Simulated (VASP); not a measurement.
# Ti2B3 (Pm) in VASP: single point with PBE

Aim: the single point of Ti2B3 with PBE.

Everything below comes from runs of VASP 6.6.1. Logs are shortened: lines on timing, memory, paths and dates and some standing lists are left out, and cuts for length are marked.

### Step 1. The cell of the first run

The structure is monoclinic, space group Pm (No. 6). The conventional cell has a = 4.957 Å, b = 3.111 Å, c = 6.366 Å, α = 90.00°, β = 93.84°, γ = 90.00°. Within 2.8 Å of Ti (site symmetry m) lie 8 B at 2.11 to 2.60 Å and 4 Ti at 2.72 to 2.77 Å. Ti (site symmetry m) has 8 B at 2.11 to 2.59 Å and 4 Ti at 2.74 to 2.77 Å within 2.8 Å. Ti (site symmetry m) has 8 B at 2.24 to 2.56 Å and 8 Ti at 2.72 to 3.19 Å within 3.2 Å. Within 3.2 Å of Ti (site symmetry m) lie 8 B at 2.25 to 2.49 Å and 8 Ti at 2.74 to 3.19 Å. B (site symmetry m) has 4 B at 1.68 to 1.78 Å and 3 Ti at 2.11 to 2.24 Å within 2.3 Å. B (site symmetry m) has 4 B at 1.68 to 1.80 Å and 3 Ti at 2.11 to 2.25 Å within 2.3 Å. B (site symmetry m) has 4 B at 1.80 to 2.45 Å and 6 Ti at 2.39 to 2.49 Å within 2.5 Å. B (site symmetry m) has 4 B at 1.78 to 2.40 Å and 6 Ti at 2.38 to 2.56 Å within 2.6 Å.

### Step 2. Single point, PBE

File INCAR:

```
SYSTEM = Ti2B3
PREC = Accurate ; ENCUT = 520
EDIFF = 1E-7 ; ISMEAR = 0
SIGMA = 0.1 ; LREAL = .FALSE.
LASPH = .TRUE. ; NELM = 60
ALGO = Normal ; ISIF = 2
LWAVE = .FALSE. ; LCHARG = .FALSE.
GGA = PE ; NBANDS = 44
```

File KPOINTS:

```
Automatic mesh
0
G
  4 6 4
  0 0 0
```

File POSCAR:

```
Ti2B3
1.0
    4.9573776197      0.0000000000      0.0000000000
    0.0000000000      3.1112458194      0.0000000000
   -0.4264513496      0.0000000000      6.3514348963
Ti B
4 6
Direct
    0.2829859797      0.0000000000      0.4320149405
    0.2830181761      0.0000000000      0.9346096241
    0.6091232468      0.5000000000      0.2066395590
    0.6091748535      0.5000000000      0.7049085373
    0.9358009616      0.0000000000      0.2206810310
    0.9375756657      0.0000000000      0.7209064583
    0.1050431923      0.5000000000      0.6727967397
    0.0909485810      0.5000000000      0.1648706600
    0.8014092104      0.0000000000      0.9710928489
    0.8049202927      0.0000000000      0.4714796011
```

Potentials or basis: VASP PAW PBE potentials, release 64 (Ti_sv, B).

Started as:

```sh
$ cat potpaw_PBE.64/Ti_sv/POTCAR potpaw_PBE.64/B/POTCAR > POTCAR
$ mpirun -np 1 vasp_std > vasp.out
```

OUTCAR:

```text
SYSTEM = Ti2B3
   PREC = Accurate
   ENCUT = 520
   EDIFF = 1E-7
   ISMEAR = 0
   LREAL = .FALSE.
   LASPH = .TRUE.
   NELM = 60
   ISIF = 2
   GGA = PE

 ion  position               nearest neighbor table
   1  0.283  0.000  0.432-   5 2.11   7 2.39   7 2.39  10 2.40   8 2.45   8 2.45   3 2.72   3 2.72
                             4 2.77   4 2.77
   2  0.283  0.000  0.935-   6 2.11   8 2.38   8 2.38   7 2.40   7 2.40   9 2.41   4 2.74   4 2.74
                             3 2.77   3 2.77
   3  0.609  0.500  0.207-   5 2.24   5 2.24   9 2.40   9 2.40   8 2.42  10 2.45  10 2.45   1 2.72
                             1 2.72   2 2.77   2 2.77
   4  0.609  0.500  0.705-   6 2.25   6 2.25  10 2.40  10 2.40   9 2.45   9 2.45   7 2.48   7 2.49
                             2 2.74   2 2.74   1 2.77   1 2.77
   5  0.936  0.000  0.221-   9 1.68  10 1.76   8 1.78   8 1.78   1 2.11   3 2.24   3 2.24
   6  0.938  0.000  0.721-  10 1.68   9 1.77   7 1.80   7 1.80   2 2.11   4 2.25   4 2.25
   7  0.105  0.500  0.673-   6 1.80   6 1.80   1 2.39   1 2.39   2 2.40   2 2.40   4 2.48   4 2.49

   8  0.091  0.500  0.165-   5 1.78   5 1.78   2 2.38   2 2.38   3 2.42   1 2.45   1 2.45
   9  0.801  0.000  0.971-   5 1.68   6 1.77   3 2.40   3 2.40   2 2.41   4 2.45   4 2.45
  10  0.805  0.000  0.471-   6 1.68   5 1.76   1 2.40   4 2.40   4 2.40   3 2.45   3 2.45

  LATTYP: Found a simple monoclinic cell.
 ALAT       =     4.9573776197
 B/A-ratio  =     0.6275991175
 C/A-ratio  =     1.2840932838
 COS(beta)  =    -0.0669916874

  Lattice vectors:

 A1 = (   4.9573776197,   0.0000000000,   0.0000000000)
 A2 = (   0.0000000000,   3.1112458194,   0.0000000000)
 A3 = (  -0.4264513496,   0.0000000000,   6.3514348963)

Analysis of symmetry for initial positions (statically):
=====================================================================
 Subroutine PRICEL returns:
 Original cell was already a primitive cell.

 Routine SETGRP: Setting up the symmetry group for a
 simple monoclinic supercell.

 Subroutine GETGRP returns: Found  2 space group operations
 (whereof  2 operations were pure point group operations)
 out of a pool of  4 trial point group operations.

The static configuration has the point symmetry C_1h.

Analysis of symmetry for dynamics (positions and initial velocities):
=====================================================================
 Subroutine PRICEL returns:
 Original cell was already a primitive cell.

 Routine SETGRP: Setting up the symmetry group for a
 simple monoclinic supercell.

 Subroutine GETGRP returns: Found  2 space group operations
 (whereof  2 operations were pure point group operations)
 out of a pool of  4 trial point group operations.

The dynamic configuration has the point symmetry C_1h.

 Subroutine INISYM returns: Found  2 space group operations
 (whereof  2 operations are pure point group operations),
 and found     1 'primitive' translations

----------------------------------------------------------------------------------------

                                     Primitive cell

  volume of cell :      97.9621

  direct lattice vectors                    reciprocal lattice vectors
     4.957377620  0.000000000  0.000000000     0.201719554  0.000000000  0.013543959
     0.000000000  3.111245819  0.000000000     0.000000000  0.321414654  0.000000000
    -0.426451350  0.000000000  6.351434896     0.000000000  0.000000000  0.157444738

  length of vectors
     4.957377620  3.111245819  6.365735307     0.202173730  0.321414654  0.157444738

  position of ions in fractional coordinates (direct lattice)
     0.282985980  0.000000000  0.432014940
     0.283018176  0.000000000  0.934609624
     0.609123247  0.500000000  0.206639559
     0.609174854  0.500000000  0.704908537
     0.935800962  0.000000000  0.220681031
     0.937575666  0.000000000  0.720906458
     0.105043192  0.500000000  0.672796740
     0.090948581  0.500000000  0.164870660
     0.801409210  0.000000000  0.971092849
     0.804920293  0.000000000  0.471479601

  ion indices of the primitive-cell ions
   primitive index   ion index
                 1           1
                 2           2
                 3           3
                 4           4
                 5           5
                 6           6
                 7           7
                 8           8
                 9           9
                10          10

----------------------------------------------------------------------------------------

 KPOINTS: Automatic mesh

Automatic generation of k-mesh.
 Grid dimensions read from file:
 generate k-points for:    4    6    4

 Generating k-lattice:

  Cartesian coordinates                     Fractional coordinates (reciprocal lattice)
     0.050429888  0.000000000  0.003385990     0.250000000  0.000000000  0.000000000
     0.000000000  0.053569109  0.000000000     0.000000000  0.166666667  0.000000000
     0.000000000  0.000000000  0.039361184     0.000000000  0.000000000  0.250000000

  Length of vectors
     0.050543432  0.053569109  0.039361184

  Shift w.r.t. Gamma in fractional coordinates (k-lattice)
     0.000000000  0.000000000  0.000000000

 Subroutine IBZKPT returns following result:
 ===========================================

 Found     40 irreducible k-points:

 Following reciprocal coordinates:
            Coordinates               Weight
  0.000000  0.000000  0.000000      1.000000
  0.250000  0.000000  0.000000      2.000000
  0.500000  0.000000  0.000000      1.000000
  0.000000  0.166667  0.000000      2.000000
  0.250000  0.166667  0.000000      4.000000
  0.500000  0.166667  0.000000      2.000000
[... 16 lines left out ...]
  0.500000  0.333333  0.250000      4.000000
 -0.250000  0.333333  0.250000      4.000000
 [... further k-points ...]
   k-points           NKPTS =     40   k-points in BZ     NKDIM =     40   number of bands    NBANDS=     44
   number of dos      NEDOS =    301   number of ions     NIONS =     10
   total plane-waves  NPLWV =  46080
   dimension x,y,z NGX =    40 NGY =   24 NGZ =   48
   dimension x,y,z NGXF=    80 NGYF=   48 NGZF=   96
   ions per type =               4   6
   NGX,Y,Z   is equivalent  to a cutoff of  13.41, 12.82, 12.54 a.u.
   NGXF,Y,Z  is equivalent  to a cutoff of  26.83, 25.65, 25.07 a.u.
 SYSTEM =  Ti2B3
   PREC   = accura    normal or accurate (medium, high low for compatibility)
   ISTART =      0    job   : 0-new  1-cont  2-samecut
   ICHARG =      2    charge: 1-file 2-atom 10-const
   ISPIN  =      1    spin polarized calculation?
   LNONCOLLINEAR =      F non collinear calculations
   LSORBIT =      F    spin-orbit coupling
   LASPH  =      T    aspherical Exc in radial PAW
   ENCUT  =  520.0 eV  38.22 Ry    6.18 a.u.   9.22  5.78 11.84*2*pi/ulx,y,z
   NELM   =     60;   NELMIN=  2; NELMDL= -5     # of ELM steps
   EDIFF  = 0.1E-06   stopping-criterion for ELM
   LREAL  =      F    real-space projection
   EDIFFG = 0.1E-05   stopping-criterion for IOM
   NSW    =      0    number of steps for IOM
   IBRION =     -1    ionic relax: 0-MD 1-quasi-New 2-CG
   NFREE  =      0    steps in history (QN), initial steepest desc. (CG)
   ISIF   =      2    stress and relaxation
   ISYM   =      2    0-nonsym 1-usesym 2-fastsym
   POTIM  = 0.5000    time-step for ionic-motion
   TEBEG  =    0.0;   TEEND  =   0.0 temperature during run
   PSTRESS=    0.0 pullay stress
   NELECT =      66.0000    total number of electrons
   NUPDOWN=      -1.0000    fix difference up-down
   EMIN   =  10.00;   EMAX   =-10.00  energy-range for DOS
   EFERMI =   0.00;   METHOD = LEGACY
   ISMEAR =     0;   SIGMA  =   0.10  broadening in eV -4-tet -1-fermi 0-gaus
   EFERMI_NEDOS =   21; number of points for ismear=-14 and -15
   IALGO  =     38    algorithm
   IMIX   =      4    mixing-type and parameters
     AMIX     =   0.40;   BMIX     =  1.00
     AMIX_MAG =   1.60;   BMIX_MAG =  1.00
  volume/ion in A,a.u.               =       9.80        66.11
  Fermi-wavevector in a.u.,A,eV,Ry     =   1.435170  2.712078 28.024105  2.059714
  Thomas-Fermi vector in A             =   2.554498
   LORBIT       =      0    0 simple, 1 ext, 2 COOP (PROOUT), +10 PAW based schemes
   GGA     = PE    functional components
   LHFCALC =     F    Hartree Fock is set to
   AEXX    =    0.0000 exact exchange contribution
   IVDW    =     0    specifies the selected vdW correction
   LEPSILON=     F    determine dielectric tensor
   LRPA    =     F    only Hartree local field effects (RPA)
 non-spin polarized calculation
 Gauss-broadening in eV      SIGMA  =   0.10
  energy-cutoff  :      520.00
  volume of cell :       97.96
 maximum number of plane-waves:      2654
 NGX is ok and might be reduce to    40
   NGX = 19   NGY = 11   NGZ = 23

 number of electron      66.0000011 magnetization

 Free energy of the ion-electron system (eV)
  ---------------------------------------------------
  ext. energy  EPLUGINS =         0.00000000
  ---------------------------------------------------
  free energy    TOTEN  =       -74.90110768 eV

  energy without entropy =      -74.87459887  energy(sigma->0) =      -74.88785328

 E-fermi :   8.8904     XC(G=0): -12.3501

 val. band max:        8.8895237896   @ k =   0.0000   0.5000   0.5000
 cond. band min:       8.8956044170   @ k =   0.0000   0.0000   0.5000
 fundamental gap:      0.0060806274
 Fermi energy:         8.8904260204

 k-point     1 :       0.0000    0.0000    0.0000
  band No.  band energies     occupation
      1     -47.5359      2.00000
      2     -47.4771      2.00000
      3     -47.3764      2.00000
      4     -47.3402      2.00000
      5     -24.0410      2.00000
      6     -24.0208      2.00000
[... 36 lines left out ...]
     43      11.9194      0.00000
     44      12.1879      0.00000

 k-point     2 :       0.2500    0.0000    0.0000
  band No.  band energies     occupation
      1     -47.5352      2.00000
      2     -47.4770      2.00000
      3     -47.3766      2.00000
      4     -47.3408      2.00000
      5     -24.0509      2.00000
      6     -24.0222      2.00000
[... 36 lines left out ...]
     43      11.8564      0.00000
     44      12.1166      0.00000

 k-point     3 :       0.5000    0.0000    0.0000
  band No.  band energies     occupation
      1     -47.5346      2.00000
      2     -47.4769      2.00000
      3     -47.3768      2.00000
      4     -47.3413      2.00000
      5     -24.0597      2.00000
      6     -24.0286      2.00000
[... 36 lines left out ...]
     43      12.0076      0.00000
     44      12.0343      0.00000

 k-point     4 :       0.0000    0.1667    0.0000
  band No.  band energies     occupation
      1     -47.5228      2.00000
      2     -47.4715      2.00000
      3     -47.3735      2.00000
      4     -47.3421      2.00000
      5     -24.0189      2.00000
      6     -24.0122      2.00000
[... 882 lines left out ...]
     43      12.1623      0.00000
     44      12.3703      0.00000

 k-point    23 :       0.5000    0.3333    0.2500
  band No.  band energies     occupation
      1     -47.4909      2.00000
      2     -47.4622      2.00000
      3     -47.3729      2.00000
      4     -47.3447      2.00000
      5     -24.0168      2.00000
      6     -23.9986      2.00000
[... 36 lines left out ...]
     43      12.3057      0.00000
     44      12.5150      0.00000

 k-point    24 :      -0.2500    0.3333    0.2500
  band No.  band energies     occupation
      1     -47.4911      2.00000
      2     -47.4623      2.00000
      3     -47.3728      2.00000
      4     -47.3446      2.00000
      5     -24.0154      2.00000
      6     -23.9967      2.00000
[... 36 lines left out ...]
     43      12.2245      0.00000
     44      12.3750      0.00000

 [... further k-points ...]
[... 5 lines left out ...]
  --------------------------------------------------------------------------------------
  -------------------------------------------------------------------------------------
  Total        1.1393551      2.4136159      5.3602687      0.0000000      0.0000000      2.7400008
  in kB       18.6342330     39.4748563     87.6675683      0.0000000      0.0000000     44.8129050
  external PRESSURE =      48.5922192 kB  Pullay stress =       0.0000000 kB

 VOLUME and BASIS-vectors are now :
 -----------------------------------------------------------------------------
  energy-cutoff  :      520.00
  volume of cell :       97.96
      direct lattice vectors                 reciprocal lattice vectors
     4.957377620  0.000000000  0.000000000     0.201719554  0.000000000  0.013543959
     0.000000000  3.111245819  0.000000000     0.000000000  0.321414654  0.000000000
    -0.426451350  0.000000000  6.351434896     0.000000000  0.000000000  0.157444738

 POSITION                                       TOTAL-FORCE (eV/Angst)
 -----------------------------------------------------------------------------------
      1.21864      0.00000      2.74391        -0.230324      0.000000      1.115131
      1.00446      0.00000      5.93611        -0.118279      0.000000      0.923226
      2.93153      1.55562      1.31246         0.149292      0.000000      0.101850
      2.71930      1.55562      4.47718         0.291055      0.000000      0.019091
      4.54501      0.00000      1.40164         0.693761      0.000000     -0.418169
      4.34049      0.00000      4.57879         0.805444      0.000000     -0.490932
      0.23382      1.55562      4.27322         0.775634      0.000000      0.268694
      0.38056      1.55562      1.04717         1.016058      0.000000      0.308059
      3.55876      0.00000      6.16783        -1.584025      0.000000     -0.894484
      3.78923      0.00000      2.99457        -1.798616      0.000000     -0.932466
 -----------------------------------------------------------------------------------
    total drift:                               -0.000089      0.000000     -0.000272

  FREE ENERGIE OF THE ION-ELECTRON SYSTEM (eV)
  ---------------------------------------------------
  free  energy   TOTEN  =       -74.9011076828 eV

  energy  without entropy=      -74.8745988729  energy(sigma->0) =      -74.88785328
```

Wall time 2.6 min (1 thread of Intel Xeon 6975P-C (Granite Rapids), shared host); peak memory 0.27 GiB.

What came out:

* Free energy: -74.9011 eV
* Pressure: 4.9 GPa
* Largest force: 2.026 eV/Å
* Band gap on the k mesh: zero (bands 33 and 34 overlap by 1.34 eV)

Forces on the atoms (eV/Å):
```
Ti  -0.230  0.000  1.115
Ti  -0.118  0.000  0.923
Ti   0.149  0.000  0.102
Ti   0.291  0.000  0.019
B    0.694  0.000 -0.418
B    0.805  0.000 -0.491
B    0.776  0.000  0.269
B    1.016  0.000  0.308
B   -1.584  0.000 -0.894
B   -1.799  0.000 -0.932
```

Levels at points of the mesh, in eV from the Fermi level:
| k point | band 31 | band 32 | band 33 | band 34 | band 35 | band 36 |
| --- | --- | --- | --- | --- | --- | --- |
| (0.00, 0.00, 0.00) | -0.32 | 0.10 | 0.10 | 0.88 | 1.13 | 1.45 |
| (0.50, 0.00, 0.00) | -0.67 | -0.16 | 0.13 | 1.12 | 1.23 | 1.46 |
| (0.00, 0.50, 0.00) | -0.79 | -0.46 | -0.34 | 0.03 | 0.08 | 0.79 |
| (0.50, 0.50, 0.00) | -0.96 | -0.50 | -0.45 | -0.17 | 0.59 | 1.44 |
| (0.00, 0.00, 0.50) | 0.01 | 0.05 | 0.49 | 0.55 | 0.80 | 0.81 |
| (0.50, 0.00, 0.50) | 0.15 | 0.18 | 0.33 | 0.35 | 1.62 | 1.64 |
| (0.00, 0.50, 0.50) | -1.10 | -1.06 | -0.71 | -0.66 | 0.00 | 0.19 |
| (0.50, 0.50, 0.50) | -0.91 | -0.83 | -0.74 | -0.73 | 0.53 | 0.57 |

Caveat: the cell stands under pressure; forces of over 1 eV/Å act on the atoms, so gaps and moduli don't describe the material at rest.
